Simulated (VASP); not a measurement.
# Rh (P6_3/mmc) in VASP: single point with PBEsol

Aim: the single point of Rh with PBEsol.

All numbers are computed with VASP 6.6.1; they aren't measurements. Logs are shortened: lines on timing, memory, paths and dates and some standing lists are left out, and cuts for length are marked.

## Step 1: The cell of the first run

It takes space group P6_3/mmc (No. 194, hexagonal). The conventional cell has a = 2.649 Å, b = 2.649 Å, c = 4.362 Å, α = 90.00°, β = 90.00°, γ = 120.00°. Rh (site symmetry -6m2) has 12 Rh at 2.65 to 2.66 Å within 3.5 Å.

This isn't the form of Rh at room conditions, which is fcc.

## Step 2: Single point, PBEsol

File INCAR:

```
SYSTEM = Rh
ALGO     = Normal         ! electronic algorithm
EDIFF    = 1E-6           ! SCF threshold, eV
ENCUT    = 500            ! plane-wave cutoff, eV
GGA      = PS             ! functional
GGA_COMPAT= .FALSE.      
ISIF     = 2              ! what is computed and relaxed
ISMEAR   = 0              ! smearing method
LASPH    = .TRUE.         ! aspherical terms in the spheres
LCHARG   = .FALSE.        ! write CHGCAR
LREAL    = .FALSE.        ! projectors in reciprocal space
LWAVE    = .FALSE.        ! write WAVECAR
NBANDS   = 22             ! bands
NELM     = 120            ! most SCF steps
PREC     = Accurate       ! precision mode
SIGMA    = 0.15           ! smearing width, eV
```

File KPOINTS:

```
k-points
0
G
  21 21 12
  0 0 0
```

File POSCAR:

```
Rh
1.0
    2.6490496710      0.0000000000      0.0000000000
   -1.3245248355      2.2941443109      0.0000000000
    0.0000000000      0.0000000000      4.3620616650
Rh
2
Direct
    0.6666666667      0.3333333333      0.7500000000
    0.3333333333      0.6666666667      0.2500000000
```

Potentials or basis: VASP PAW PBE potentials, release 64 (Rh_pv).

Command:

```
> cat potpaw_PBE.64/Rh_pv/POTCAR > POTCAR
> mpirun -np 1 vasp_std > vasp.out
```

OUTCAR:

```text
SYSTEM = Rh
   EDIFF = 1E-6
   ENCUT = 500
   GGA = PS
   ISIF = 2
   ISMEAR = 0
   LASPH = .TRUE.
   LREAL = .FALSE.
   NELM = 120
   PREC = Accurate

 ion  position               nearest neighbor table
   1  0.667  0.333  0.750-   2 2.66   2 2.66   2 2.66   2 2.66   2 2.66   2 2.66
   2  0.333  0.667  0.250-   1 2.66   1 2.66   1 2.66   1 2.66   1 2.66   1 2.66

  LATTYP: Found a hexagonal cell.
 ALAT       =     2.6490496710
 C/A-ratio  =     1.6466515191

  Lattice vectors:

 A1 = (   2.6490496710,   0.0000000000,   0.0000000000)
 A2 = (  -1.3245248355,   2.2941443109,   0.0000000000)
 A3 = (   0.0000000000,   0.0000000000,   4.3620616650)

Analysis of symmetry for initial positions (statically):
=====================================================================
 Subroutine PRICEL returns:
 Original cell was already a primitive cell.

 Routine SETGRP: Setting up the symmetry group for a
 hexagonal supercell.

 Subroutine GETGRP returns: Found 24 space group operations
 (whereof 12 operations were pure point group operations)
 out of a pool of 24 trial point group operations.

The static configuration has the point symmetry D_3d.
 The point group associated with its full space group is D_6h.

Analysis of symmetry for dynamics (positions and initial velocities):
=====================================================================
 Subroutine PRICEL returns:
 Original cell was already a primitive cell.

 Routine SETGRP: Setting up the symmetry group for a
 hexagonal supercell.

 Subroutine GETGRP returns: Found 24 space group operations
 (whereof 12 operations were pure point group operations)
 out of a pool of 24 trial point group operations.

The dynamic configuration has the point symmetry D_3d.
 The point group associated with its full space group is D_6h.

 Subroutine INISYM returns: Found 24 space group operations
 (whereof 12 operations are pure point group operations),
 and found     1 'primitive' translations

----------------------------------------------------------------------------------------

                                     Primitive cell

  volume of cell :      26.5096

  direct lattice vectors                    reciprocal lattice vectors
     2.649049671  0.000000000  0.000000000     0.377493865  0.217946185  0.000000000
    -1.324524836  2.294144311  0.000000000     0.000000000  0.435892370  0.000000000
     0.000000000  0.000000000  4.362061665     0.000000000  0.000000000  0.229249396

  length of vectors
     2.649049671  2.649049671  4.362061665     0.435892370  0.435892370  0.229249396

  position of ions in fractional coordinates (direct lattice)
     0.666666667  0.333333333  0.750000000
     0.333333333  0.666666667  0.250000000

  ion indices of the primitive-cell ions
   primitive index   ion index
                 1           1
                 2           2

----------------------------------------------------------------------------------------

 KPOINTS: k-points

Automatic generation of k-mesh.
 Grid dimensions read from file:
 generate k-points for:   21   21   12

 Generating k-lattice:

  Cartesian coordinates                     Fractional coordinates (reciprocal lattice)
     0.017975898  0.010378390  0.000000000     0.047619048  0.000000000  0.000000000
     0.000000000  0.020756780  0.000000000     0.000000000  0.047619048  0.000000000
     0.000000000  0.000000000  0.019104116     0.000000000  0.000000000  0.083333333

  Length of vectors
     0.020756780  0.020756780  0.019104116

  Shift w.r.t. Gamma in fractional coordinates (k-lattice)
     0.000000000  0.000000000  0.000000000

 Subroutine IBZKPT returns following result:
 ===========================================

 Found    336 irreducible k-points:

 Following reciprocal coordinates:
            Coordinates               Weight
  0.000000  0.000000  0.000000      1.000000
  0.047619 -0.000000  0.000000      6.000000
  0.095238 -0.000000  0.000000      6.000000
  0.142857  0.000000  0.000000      6.000000
  0.190476 -0.000000  0.000000      6.000000
  0.238095  0.000000  0.000000      6.000000
[... 16 lines left out ...]
  0.142857  0.095238  0.000000     12.000000
  0.190476  0.095238  0.000000     12.000000
 [... further k-points ...]
   k-points           NKPTS =    336   k-points in BZ     NKDIM =    336   number of bands    NBANDS=     22
   number of dos      NEDOS =    301   number of ions     NIONS =      2
   total plane-waves  NPLWV =  12800
   dimension x,y,z NGX =    20 NGY =   20 NGZ =   32
   dimension x,y,z NGXF=    40 NGYF=   40 NGZF=   64
   ions per type =               2
   NGX,Y,Z   is equivalent  to a cutoff of  12.55, 12.55, 12.20 a.u.
   NGXF,Y,Z  is equivalent  to a cutoff of  25.10, 25.10, 24.39 a.u.
 SYSTEM =  Rh
   PREC   = accura    normal or accurate (medium, high low for compatibility)
   ISTART =      0    job   : 0-new  1-cont  2-samecut
   ICHARG =      2    charge: 1-file 2-atom 10-const
   ISPIN  =      1    spin polarized calculation?
   LNONCOLLINEAR =      F non collinear calculations
   LSORBIT =      F    spin-orbit coupling
   LASPH  =      T    aspherical Exc in radial PAW
   ENCUT  =  500.0 eV  36.75 Ry    6.06 a.u.   4.83  4.83  7.95*2*pi/ulx,y,z
   NELM   =    120;   NELMIN=  2; NELMDL= -5     # of ELM steps
   EDIFF  = 0.1E-05   stopping-criterion for ELM
   LREAL  =      F    real-space projection
   EDIFFG = 0.1E-04   stopping-criterion for IOM
   NSW    =      0    number of steps for IOM
   IBRION =     -1    ionic relax: 0-MD 1-quasi-New 2-CG
   NFREE  =      0    steps in history (QN), initial steepest desc. (CG)
   ISIF   =      2    stress and relaxation
   ISYM   =      2    0-nonsym 1-usesym 2-fastsym
   POTIM  = 0.5000    time-step for ionic-motion
   TEBEG  =    0.0;   TEEND  =   0.0 temperature during run
   PSTRESS=    0.0 pullay stress
   NELECT =      30.0000    total number of electrons
   NUPDOWN=      -1.0000    fix difference up-down
   EMIN   =  10.00;   EMAX   =-10.00  energy-range for DOS
   EFERMI =   0.00;   METHOD = LEGACY
   ISMEAR =     0;   SIGMA  =   0.15  broadening in eV -4-tet -1-fermi 0-gaus
   EFERMI_NEDOS =   21; number of points for ismear=-14 and -15
   IALGO  =     38    algorithm
   IMIX   =      4    mixing-type and parameters
     AMIX     =   0.40;   BMIX     =  1.00
     AMIX_MAG =   1.60;   BMIX_MAG =  1.00
  volume/ion in A,a.u.               =      13.25        89.45
  Fermi-wavevector in a.u.,A,eV,Ry     =   1.706008  3.223887 39.599252  2.910463
  Thomas-Fermi vector in A             =   2.785123
   LORBIT       =      0    0 simple, 1 ext, 2 COOP (PROOUT), +10 PAW based schemes
   GGA     = PS    functional components
   LHFCALC =     F    Hartree Fock is set to
   AEXX    =    0.0000 exact exchange contribution
   IVDW    =     0    specifies the selected vdW correction
   LEPSILON=     F    determine dielectric tensor
   LRPA    =     F    only Hartree local field effects (RPA)
 non-spin polarized calculation
 Gauss-broadening in eV      SIGMA  =   0.15
  energy-cutoff  :      500.00
  volume of cell :       26.51
 maximum number of plane-waves:       690
 NGX is ok and might be reduce to    20

 number of electron      30.0000003 magnetization

 Free energy of the ion-electron system (eV)
  ---------------------------------------------------
  ext. energy  EPLUGINS =         0.00000000
  ---------------------------------------------------
  free energy    TOTEN  =       -16.19362411 eV

  energy without entropy =      -16.16041686  energy(sigma->0) =      -16.17702049

 E-fermi :  12.5315     XC(G=0): -14.4535

 val. band max:       12.5300113264   @ k =   0.1905  -0.0000   0.3333
 cond. band min:      12.5316501264   @ k =   0.2857   0.0952   0.4167
 fundamental gap:      0.0016388000
 Fermi energy:        12.5314886129

 k-point     1 :       0.0000    0.0000    0.0000
  band No.  band energies     occupation
      1     -34.7666      2.00000
      2     -34.0406      2.00000
      3     -34.0406      2.00000
      4     -33.9478      2.00000
      5     -33.9311      2.00000
      6     -33.9311      2.00000
[... 14 lines left out ...]
     21      30.3679      0.00000
     22      31.2787      0.00000

 k-point     2 :       0.0476   -0.0000    0.0000
  band No.  band energies     occupation
      1     -34.7606      2.00000
      2     -34.0554      2.00000
      3     -34.0453      2.00000
      4     -33.9500      2.00000
      5     -33.9464      2.00000
      6     -33.9335      2.00000
[... 14 lines left out ...]
     21      30.4749      0.00000
     22      31.3848      0.00000

 k-point     3 :       0.0952   -0.0000    0.0000
  band No.  band energies     occupation
      1     -34.7429      2.00000
      2     -34.0983      2.00000
      3     -34.0586      2.00000
      4     -33.9905      2.00000
      5     -33.9565      2.00000
      6     -33.9407      2.00000
[... 14 lines left out ...]
     21      30.7716      0.00000
     22      31.5994      0.00000

 k-point     4 :       0.1429    0.0000    0.0000
  band No.  band energies     occupation
      1     -34.7142      2.00000
      2     -34.1656      2.00000
      3     -34.0792      2.00000
      4     -34.0589      2.00000
      5     -33.9675      2.00000
      6     -33.9522      2.00000
[... 14 lines left out ...]
     21      31.1481      0.00000
     22      31.5730      0.00000

 k-point     5 :       0.1905   -0.0000    0.0000
  band No.  band energies     occupation
      1     -34.6761      2.00000
      2     -34.2512      2.00000
      3     -34.1447      2.00000
      4     -34.1049      2.00000
      5     -33.9831      2.00000
      6     -33.9672      2.00000
[... 14 lines left out ...]
     21      31.0262      0.00000
     22      31.6555      0.00000

 k-point     6 :       0.2381    0.0000    0.0000
  band No.  band energies     occupation
      1     -34.6304      2.00000
      2     -34.3475      2.00000
      3     -34.2396      2.00000
      4     -34.1332      2.00000
      5     -34.0034      2.00000
      6     -33.9846      2.00000
[... 14 lines left out ...]
     21      30.1297      0.00000
     22      30.3721      0.00000

 k-point     7 :       0.2857    0.0000    0.0000
  band No.  band energies     occupation
      1     -34.5795      2.00000
      2     -34.4459      2.00000
      3     -34.3348      2.00000
      4     -34.1617      2.00000
      5     -34.0283      2.00000
      6     -34.0027      2.00000
[... 324 lines left out ...]
      6     -34.0581      2.00000
[... 14 lines left out ...]
     21      25.8613      0.00000
     22      27.0780      0.00000

 k-point    21 :       0.4762    0.0476    0.0000
  band No.  band energies     occupation
      1     -34.6977      2.00000
      2     -34.5724      2.00000
      3     -34.3987      2.00000
      4     -34.2428      2.00000
      5     -34.1396      2.00000
      6     -34.0610      2.00000
[... 14 lines left out ...]
     21      25.6613      0.00000
     22      26.8863      0.00000

 k-point    22 :       0.0952    0.0952    0.0000
  band No.  band energies     occupation
      1     -34.6976      2.00000
      2     -34.1917      2.00000
      3     -34.1336      2.00000
      4     -34.0574      2.00000
      5     -33.9741      2.00000
      6     -33.9677      2.00000
[... 14 lines left out ...]
     21      30.7189      0.00000
     22      31.4263      0.00000

 k-point    23 :       0.1429    0.0952    0.0000
  band No.  band energies     occupation
      1     -34.6603      2.00000
      2     -34.2649      2.00000
      3     -34.2062      2.00000
      4     -34.0928      2.00000
      5     -33.9899      2.00000
      6     -33.9887      2.00000
[... 14 lines left out ...]
     21      29.6041      0.00000
     22      31.0940      0.00000

 k-point    24 :       0.1905    0.0952    0.0000
  band No.  band energies     occupation
      1     -34.6155      2.00000
      2     -34.3519      2.00000
      3     -34.2845      2.00000
      4     -34.1315      2.00000
      5     -34.0109      2.00000
      6     -34.0104      2.00000
[... 14 lines left out ...]
     21      28.6932      0.00000
     22      30.1599      0.00000

 [... further k-points ...]
[... 5 lines left out ...]
  --------------------------------------------------------------------------------------
  -------------------------------------------------------------------------------------
  Total        1.5020850      1.5020850      0.4440955     -0.0000000      0.0000000      0.0000000
  in kB       90.7825669     90.7825669     26.8401127     -0.0000000      0.0000000      0.0000000
  external PRESSURE =      69.4684155 kB  Pullay stress =       0.0000000 kB

 VOLUME and BASIS-vectors are now :
 -----------------------------------------------------------------------------
  energy-cutoff  :      500.00
  volume of cell :       26.51
      direct lattice vectors                 reciprocal lattice vectors
     2.649049671  0.000000000  0.000000000     0.377493865  0.217946185  0.000000000
    -1.324524836  2.294144311  0.000000000     0.000000000  0.435892370  0.000000000
     0.000000000  0.000000000  4.362061665     0.000000000  0.000000000  0.229249396

 POSITION                                       TOTAL-FORCE (eV/Angst)
 -----------------------------------------------------------------------------------
      1.32452      0.76471      3.27155         0.000000      0.000000      0.000000
     -0.00000      1.52943      1.09052        -0.000000     -0.000000      0.000000
 -----------------------------------------------------------------------------------
    total drift:                                0.000000     -0.000000      0.000000

  FREE ENERGIE OF THE ION-ELECTRON SYSTEM (eV)
  ---------------------------------------------------
  free  energy   TOTEN  =       -16.1936241132 eV

  energy  without entropy=      -16.1604168629  energy(sigma->0) =      -16.17702049
```

It took 2.2 min on 1 thread of Intel Xeon 8481C, shared host; peak memory 0.25 GiB.

What came out:

| Property | Result |
| --- | --- |
| Free energy | -16.1936 eV |
| Pressure | 6.9 GPa |
| Band gap on the k mesh | zero (bands 15 and 16 overlap by 2.57 eV) |

Caveat: the stress differs along the axes, from 3 to 9 GPa; the PAW data sets were made with another functional, which shifts forces and pressure a little.
